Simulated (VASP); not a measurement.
# CsBr in VASP: a series of runs

The runs below take CsBr through single point, relaxation of cell and atoms, with PBEsol, revPBE.

Everything below comes from runs of VASP 6.6.1. Logs are shortened: lines on timing, memory, paths and dates and some standing lists are left out, and cuts for length are marked.

## Step 1: The cell of the first run

The structure is cubic, space group Pm-3m (No. 221). Conventional cell: a = 4.410 Å, b = 4.410 Å, c = 4.410 Å, α = 90.00°, β = 90.00°, γ = 90.00°. Within 5.0 Å of Cs (site symmetry m-3m) lie 8 Br at 3.82 Å and 6 Cs at 4.41 Å. Br (site symmetry m-3m) has 8 Cs at 3.82 Å and 6 Br at 4.41 Å within 5.0 Å.

## Step 2: Single point, PBEsol (42.90 Å³/atom)

The input, INCAR:

```
SYSTEM = CsBr
PREC     = Accurate       ! precision mode
ENCUT    = 500            ! plane-wave cutoff, eV
EDIFF    = 1E-6           ! SCF threshold, eV
ISMEAR   = -1             ! smearing method
SIGMA    = 0.05           ! smearing width, eV
LREAL    = .False.        ! projectors in reciprocal space
LASPH    = .True.         ! aspherical terms in the spheres
NELM     = 120            ! most SCF steps
ALGO     = Normal         ! electronic algorithm
ISIF     = 2              ! what is computed and relaxed
LWAVE    = .False.        ! write WAVECAR
LCHARG   = .False.        ! write CHGCAR
GGA      = PS             ! functional
NBANDS   = 15             ! bands
GGA_COMPAT= .False.
```

The input, KPOINTS:

```
regular mesh
0
Gamma
  6 6 6
  0 0 0
```

The input, POSCAR:

```
CsBr
1.0
    4.4104598805      0.0000000000      0.0000000000
    0.0000000000      4.4104598805      0.0000000000
    0.0000000000      0.0000000000      4.4104598805
Cs Br
1 1
Direct
    0.0000000000      0.0000000000      0.0000000000
    0.5000000000      0.5000000000      0.5000000000
```

Potentials or basis: VASP PAW PBE potentials, release 64 (Cs_sv, Br).

On the command line:

```sh
$ cat potpaw_PBE.64/Cs_sv/POTCAR potpaw_PBE.64/Br/POTCAR > POTCAR
$ mpirun -np 1 vasp_std > vasp.out
```

OUTCAR:

```text
SYSTEM = CsBr
   PREC = Accurate
   ENCUT = 500
   EDIFF = 1E-6
   ISMEAR = -1
   LREAL = .False.
   LASPH = .True.
   NELM = 120
   ISIF = 2
   GGA = PS

 ion  position               nearest neighbor table
   1  0.000  0.000  0.000-
   2  0.500  0.500  0.500-

  LATTYP: Found a simple cubic cell.
 ALAT       =     4.4104598805

  Lattice vectors:

 A1 = (   4.4104598805,   0.0000000000,   0.0000000000)
 A2 = (   0.0000000000,   4.4104598805,   0.0000000000)
 A3 = (   0.0000000000,   0.0000000000,   4.4104598805)

Analysis of symmetry for initial positions (statically):
=====================================================================
 Subroutine PRICEL returns:
 Original cell was already a primitive cell.

 Routine SETGRP: Setting up the symmetry group for a
 simple cubic supercell.

 Subroutine GETGRP returns: Found 48 space group operations
 (whereof 48 operations were pure point group operations)
 out of a pool of 48 trial point group operations.

The static configuration has the point symmetry O_h .

Analysis of symmetry for dynamics (positions and initial velocities):
=====================================================================
 Subroutine PRICEL returns:
 Original cell was already a primitive cell.

 Routine SETGRP: Setting up the symmetry group for a
 simple cubic supercell.

 Subroutine GETGRP returns: Found 48 space group operations
 (whereof 48 operations were pure point group operations)
 out of a pool of 48 trial point group operations.

The dynamic configuration has the point symmetry O_h .

 Subroutine INISYM returns: Found 48 space group operations
 (whereof 48 operations are pure point group operations),
 and found     1 'primitive' translations

----------------------------------------------------------------------------------------

                                     Primitive cell

  volume of cell :      85.7930

  direct lattice vectors                    reciprocal lattice vectors
     4.410459881  0.000000000  0.000000000     0.226733726  0.000000000  0.000000000
     0.000000000  4.410459881  0.000000000     0.000000000  0.226733726  0.000000000
     0.000000000  0.000000000  4.410459881     0.000000000  0.000000000  0.226733726

  length of vectors
     4.410459881  4.410459881  4.410459881     0.226733726  0.226733726  0.226733726

  position of ions in fractional coordinates (direct lattice)
[... 80 lines left out ...]
   ISIF   =      2    stress and relaxation
   ISYM   =      2    0-nonsym 1-usesym 2-fastsym
   POTIM  = 0.5000    time-step for ionic-motion
   TEBEG  =    0.0;   TEEND  =   0.0 temperature during run
   PSTRESS=    0.0 pullay stress
   NELECT =      16.0000    total number of electrons
   NUPDOWN=      -1.0000    fix difference up-down
   EMIN   =  10.00;   EMAX   =-10.00  energy-range for DOS
   EFERMI =   0.00;   METHOD = LEGACY
   ISMEAR =    -1;   SIGMA  =   0.05  broadening in eV -4-tet -1-fermi 0-gaus
   EFERMI_NEDOS =   21; number of points for ismear=-14 and -15
   IALGO  =     38    algorithm
   IMIX   =      4    mixing-type and parameters
     AMIX     =   0.40;   BMIX     =  1.00
     AMIX_MAG =   1.60;   BMIX_MAG =  1.00
  volume/ion in A,a.u.               =      42.90       289.48
  Fermi-wavevector in a.u.,A,eV,Ry     =   0.935329  1.767515 11.902919  0.874840
  Thomas-Fermi vector in A             =   2.062225
   LORBIT       =      0    0 simple, 1 ext, 2 COOP (PROOUT), +10 PAW based schemes
   GGA     = PS    functional components
   LHFCALC =     F    Hartree Fock is set to
   AEXX    =    0.0000 exact exchange contribution
   IVDW    =     0    specifies the selected vdW correction
   LEPSILON=     F    determine dielectric tensor
   LRPA    =     F    only Hartree local field effects (RPA)
 non-spin polarized calculation
  energy-cutoff  :      500.00
  volume of cell :       85.79
 maximum number of plane-waves:      2212
   NGX = 17   NGY = 17   NGZ = 17

 number of electron      16.0000002 magnetization

 Free energy of the ion-electron system (eV)
  ---------------------------------------------------
  ext. energy  EPLUGINS =         0.00000000
  ---------------------------------------------------
  free energy    TOTEN  =        -6.30545371 eV

  energy without entropy =       -6.30545371  energy(sigma->0) =       -6.30545371

 E-fermi :   0.3265     XC(G=0):  -7.8908

 val. band max:       -0.7977386990   @ k =   0.5000   0.5000   0.0000
 cond. band min:       3.2204843717   @ k =   0.0000   0.0000   0.0000
 fundamental gap:      4.0182230708
 Fermi energy:         0.3264998859

 k-point     1 :       0.0000    0.0000    0.0000
  band No.  band energies     occupation
      1     -20.6946      2.00000
      2     -13.0925      2.00000
      3      -7.3015      2.00000
      4      -7.3015      2.00000
      5      -7.3015      2.00000
      6      -0.8258      2.00000
      7      -0.8258      2.00000
      8      -0.8258      2.00000
      9       3.2205      0.00000
     10       4.0777      0.00000
     11       4.0777      0.00000
     12       8.0217      0.00000
     13       8.0217      0.00000
     14       8.0217      0.00000
[... 329 lines left out ...]
      2     -12.9461      2.00000
      3      -7.6344      2.00000
      4      -7.6344      2.00000
      5      -7.6344      2.00000
      6      -1.8280      2.00000
      7      -1.8280      2.00000
      8      -1.8280      2.00000
      9       7.0642      0.00000
     10       7.0642      0.00000
     11       7.0642      0.00000
     12       7.8183      0.00000
     13       7.8183      0.00000
     14       7.8183      0.00000
     15      10.0419      0.00000

------------------------ aborting loop because EDIFF is reached ----------------------------------------

  FORCE on cell =-STRESS in cart. coord.  units (eV):
  Direction    XX          YY          ZZ          XY          YZ          ZX
  --------------------------------------------------------------------------------------
  -------------------------------------------------------------------------------------
  Total       -0.7076258     -0.7076258     -0.7076258      0.0000000      0.0000000      0.0000000
  in kB      -13.2148611    -13.2148611    -13.2148611      0.0000000      0.0000000      0.0000000
  external PRESSURE =     -13.2148611 kB  Pullay stress =       0.0000000 kB

 VOLUME and BASIS-vectors are now :
 -----------------------------------------------------------------------------
  energy-cutoff  :      500.00
  volume of cell :       85.79
      direct lattice vectors                 reciprocal lattice vectors
     4.410459881  0.000000000  0.000000000     0.226733726  0.000000000  0.000000000
     0.000000000  4.410459881  0.000000000     0.000000000  0.226733726  0.000000000
     0.000000000  0.000000000  4.410459881     0.000000000  0.000000000  0.226733726

 POSITION                                       TOTAL-FORCE (eV/Angst)
 -----------------------------------------------------------------------------------
      0.00000      0.00000      0.00000         0.000000      0.000000      0.000000
      2.20523      2.20523      2.20523         0.000000      0.000000      0.000000
 -----------------------------------------------------------------------------------
    total drift:                                0.000000      0.000000     -0.000000

  FREE ENERGIE OF THE ION-ELECTRON SYSTEM (eV)
  ---------------------------------------------------
  free  energy   TOTEN  =        -6.3054537111 eV

  energy  without entropy=       -6.3054537111  energy(sigma->0) =       -6.30545371
```

OSZICAR:

```text
N       E                     dE             d eps       ncg     rms          rms(c)
DAV:   1     0.883121406515E+02    0.88312E+02   -0.63828E+03   600   0.874E+02
DAV:   2     0.903177466460E+00   -0.87409E+02   -0.80024E+02   865   0.147E+02
DAV:   3    -0.650861083225E+01   -0.74118E+01   -0.73909E+01   789   0.488E+01
DAV:   4    -0.657438666544E+01   -0.65776E-01   -0.65769E-01   712   0.550E+00
DAV:   5    -0.657475440588E+01   -0.36774E-03   -0.36773E-03   824   0.423E-01    0.168E+00
DAV:   6    -0.634347030534E+01    0.23128E+00   -0.21062E-01   726   0.233E+00    0.909E-01
DAV:   7    -0.630401158028E+01    0.39459E-01   -0.10840E-01   740   0.164E+00    0.554E-01
DAV:   8    -0.630555889404E+01   -0.15473E-02   -0.13473E-02   719   0.659E-01    0.130E-01
DAV:   9    -0.630541775807E+01    0.14114E-03   -0.20369E-03   733   0.218E-01    0.618E-02
DAV:  10    -0.630544987839E+01   -0.32120E-04   -0.22478E-04   726   0.975E-02    0.141E-02
DAV:  11    -0.630545398149E+01   -0.41031E-05   -0.27475E-05   656   0.282E-02    0.956E-03
DAV:  12    -0.630545371111E+01    0.27039E-06   -0.61223E-06   747   0.127E-02
   1 F= -.63054537E+01 E0= -.63054537E+01  d E =-.459523E-10
```

Run time: 7.8 s. Hardware: 1 thread of Intel Xeon 6975P-C (Granite Rapids), shared host; peak memory 0.18 GiB.

Results:

```
Free energy            : -6.3055 eV
Pressure               : -1.3 GPa
Band gap on the k mesh : 4.02 eV (least direct gap 4.05 eV)
```

Levels at points of the mesh, in eV from the valence-band top:
```csv
k point,band 4,band 5,band 6,band 7,band 8,band 9,band 10,band 11,band 12,band 13
"(0.00, 0.00, 0.00)",-6.50,-6.50,-0.03,-0.03,-0.03,4.02,4.88,4.88,8.82,8.82
"(0.50, 0.00, 0.00)",-6.42,-6.42,-1.21,-0.18,-0.18,5.81,6.79,7.12,8.17,8.50
"(0.50, 0.50, 0.00)",-6.97,-6.37,-0.57,-0.57,0.00,5.08,5.30,7.06,7.06,10.29
"(0.50, 0.50, 0.50)",-6.84,-6.84,-1.03,-1.03,-1.03,7.86,7.86,7.86,8.62,8.62
```

Caveat: the PAW data sets were made with another functional, which shifts forces and pressure a little; spin-orbit coupling is left out, which moves the levels of the heavy elements.

## Step 3: Single point, PBEsol (atoms moved at random)

The input, INCAR:

```
ALGO     = Normal         # electronic algorithm
EDIFF    = 1E-6           # SCF threshold, eV
ENCUT    = 500            # plane-wave cutoff, eV
GGA      = PS             # functional
GGA_COMPAT= False        
ISIF     = 2              # what is computed and relaxed
ISMEAR   = -1             # smearing method
LASPH    = True           # aspherical terms in the spheres
LCHARG   = False          # write CHGCAR
LREAL    = False          # projectors in reciprocal space
LWAVE    = False          # write WAVECAR
NBANDS   = 15             # bands
NELM     = 120            # most SCF steps
PREC     = Accurate       # precision mode
SIGMA    = 0.05           # smearing width, eV
```

The input, KPOINTS:

```
k-points
0
Gamma
  6 6 6
```

The input, POSCAR:

```
CsBr
1.0
    4.3256222200      0.0000000000      0.0000000000
    0.0000000000      4.3256222200      0.0000000000
    0.0000000000      0.0000000000      4.3256222200
Cs Br
1 1
Direct
    0.0135410000     -0.0027520000      0.0011840000
    0.5073350000      0.4997890000      0.4971940000
```

Potentials or basis: VASP PAW PBE potentials, release 64 (Cs_sv, Br).

On the command line:

```sh
$ cat potpaw_PBE.64/Cs_sv/POTCAR potpaw_PBE.64/Br/POTCAR > POTCAR
$ mpirun -np 1 vasp_std > vasp.out
```

OUTCAR:

```text
EDIFF = 1E-6
   ENCUT = 500
   GGA = PS
   ISIF = 2
   ISMEAR = -1
   LASPH = True
   LREAL = False
   NELM = 120
   PREC = Accurate

 ion  position               nearest neighbor table
   1  0.014  0.997  0.001-
   2  0.507  0.500  0.497-

  LATTYP: Found a simple cubic cell.
 ALAT       =     4.3256222200

  Lattice vectors:

 A1 = (   4.3256222200,   0.0000000000,   0.0000000000)
 A2 = (   0.0000000000,   4.3256222200,   0.0000000000)
 A3 = (   0.0000000000,   0.0000000000,   4.3256222200)
[... 604 lines left out ...]
      8      -0.6715      2.00000
      9       5.1635      0.00000
     10       5.5731      0.00000
     11       6.4058      0.00000
     12       7.5399      0.00000
     13       7.8687      0.00000
     14       8.5099      0.00000
     15       9.2866      0.00000

 [... further k-points ...]
[... 5 lines left out ...]
  --------------------------------------------------------------------------------------
  -------------------------------------------------------------------------------------
  Total       -0.3737536     -0.3730322     -0.3733017     -0.0011876     -0.0007666      0.0018516
  in kB       -7.3986112     -7.3843311     -7.3896647     -0.0235084     -0.0151755      0.0366537
  external PRESSURE =      -7.3908690 kB  Pullay stress =       0.0000000 kB

 VOLUME and BASIS-vectors are now :
 -----------------------------------------------------------------------------
  energy-cutoff  :      500.00
  volume of cell :       80.94
      direct lattice vectors                 reciprocal lattice vectors
     4.325622220  0.000000000  0.000000000     0.231180614  0.000000000  0.000000000
     0.000000000  4.325622220  0.000000000     0.000000000  0.231180614  0.000000000
     0.000000000  0.000000000  4.325622220     0.000000000  0.000000000  0.231180614

 POSITION                                       TOTAL-FORCE (eV/Angst)
 -----------------------------------------------------------------------------------
      0.05857      4.31372      0.00512        -0.016046      0.006779     -0.010472
      2.19454      2.16190      2.15067         0.016046     -0.006779      0.010472
 -----------------------------------------------------------------------------------
    total drift:                                0.000248      0.000308     -0.000156

  FREE ENERGIE OF THE ION-ELECTRON SYSTEM (eV)
  ---------------------------------------------------
  free  energy   TOTEN  =        -6.3366726216 eV

  energy  without entropy=       -6.3366726216  energy(sigma->0) =       -6.33667262
```

OSZICAR:

```text
N       E                     dE             d eps       ncg     rms          rms(c)
DAV:   1     0.870781807547E+02    0.87078E+02   -0.63226E+03  3360   0.874E+02
DAV:   2     0.499519045695E+00   -0.86579E+02   -0.79710E+02  4935   0.150E+02
DAV:   3    -0.652715769600E+01   -0.70267E+01   -0.69991E+01  4361   0.472E+01
DAV:   4    -0.658932492220E+01   -0.62167E-01   -0.62161E-01  3976   0.526E+00
DAV:   5    -0.658965292189E+01   -0.32800E-03   -0.32799E-03  4494   0.398E-01    0.168E+00
DAV:   6    -0.637222411399E+01    0.21743E+00   -0.19479E-01  4242   0.234E+00    0.910E-01
DAV:   7    -0.633549270091E+01    0.36731E-01   -0.10469E-01  4214   0.165E+00    0.539E-01
DAV:   8    -0.633680523811E+01   -0.13125E-02   -0.12319E-02  3955   0.629E-01    0.113E-01
DAV:   9    -0.633663302764E+01    0.17221E-03   -0.15805E-03  4326   0.202E-01    0.569E-02
DAV:  10    -0.633666948148E+01   -0.36454E-04   -0.17322E-04  3948   0.861E-02    0.135E-02
DAV:  11    -0.633667343852E+01   -0.39570E-05   -0.26106E-05  3983   0.277E-02    0.869E-03
DAV:  12    -0.633667262160E+01    0.81692E-06   -0.53409E-06  4130   0.125E-02
   1 F= -.63366726E+01 E0= -.63366726E+01  d E =-.136496E-10
```

It took 35 s on 1 thread of Intel Xeon 6975P-C (Granite Rapids), shared host; peak memory 0.26 GiB.

Results:

| Item | Value |
| --- | --- |
| Free energy | -6.3367 eV |
| Pressure | -0.7 GPa |
| Largest force | 0.020 eV/Å |
| Band gap on the k mesh | 4.22 eV (least direct gap 4.23 eV) |

Forces on the atoms (eV/Å):
```
Cs  -0.016  0.007 -0.010
Br   0.016 -0.007  0.010
```

Caveat: the cell differs from its parent crystal (atoms moved at random); the PAW data sets were made with another functional, which shifts forces and pressure a little; spin-orbit coupling is left out, which moves the levels of the heavy elements.

[end of part 1 of 2]
